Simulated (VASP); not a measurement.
Crystal: Mg5O.

```xyz
6
Lattice="4.4904 0.0000 0.0000 -2.2452 3.8888 0.0000 0.0000 0.0000 6.3144" Properties=species:S:1:pos:R:3 pbc="T T T"
Mg    0.0000    0.0000    4.3487
Mg    0.0000    0.0000    1.9658
Mg    2.2452    0.0000    0.0000
Mg   -1.1226    1.9444    0.0000
Mg    1.1226    1.9444    0.0000
O     0.0000    0.0000    0.0000
```

The cell was generated, and may not be a known phase.

* Program: VASP 6.6.1
* Task: relaxation of cell and atoms
* Functional: PBE
* Potentials or basis: VASP PAW PBE potentials, release 64 (Mg, O)
* Cutoff: 600 eV
* k mesh: 6 × 6 × 4
* Occupations: gaussian, width 0.1 eV
* Spin: no spin polarisation

At the start: pressure 30.0 GPa; volume 18.38 Å³/atom.

Where does the relaxation end?

Over 9 steps the energy falls by 849.7 meV/atom and the volume is 30.35 Å³/atom (+65.2 %); space group P6/mmm (No. 191, to 0.1 Å) before and after.

The path:
| step | energy change (eV) | largest force (eV/Å) | pressure (GPa) | volume (Å³) |
| --- | --- | --- | --- | --- |
| 1 | 0.0000 | 0.6091 | 29.99 | 110.26 |
| 2 | -4.7668 | 1.4206 | 0.36 | 174.40 |
| 3 | -4.7637 | 1.4695 | -1.53 | 187.36 |
| 4 | -4.7854 | 1.4499 | -0.62 | 180.74 |
| 5 | -5.0294 | 0.7469 | -0.22 | 180.12 |
| 6 | -5.0927 | 0.1476 | 0.57 | 179.50 |
| 7 | -5.0941 | 0.0055 | 0.42 | 179.59 |
| 8 | -5.0941 | 0.0379 | 0.46 | 179.57 |
| 9 | -5.0984 | 0.0099 | 0.09 | 182.13 |

Final structure:
```xyz
6
Lattice="5.5908 0.0000 0.0000 -2.7954 4.8417 0.0000 0.0000 0.0000 6.7283" Properties=species:S:1:pos:R:3 pbc="T T T"
Mg    0.0000    0.0000    4.7914
Mg    0.0000    0.0000    1.9368
Mg    2.7954    0.0000    0.0000
Mg   -1.3977    2.4209    0.0000
Mg    1.3977    2.4209    0.0000
O     0.0000    0.0000    0.0000
```

Caveat: the volume moved by over 15 % at a fixed basis, so the end points are rough.

Cost: the PBE cell relaxation behind this (6 atoms in its input) took 1.8 min of wall time on one MPI rank of Intel Xeon 6975P-C (Granite Rapids). Launch command: `mpirun -np 1 vasp_std > vasp.out`. The host was shared with other jobs.
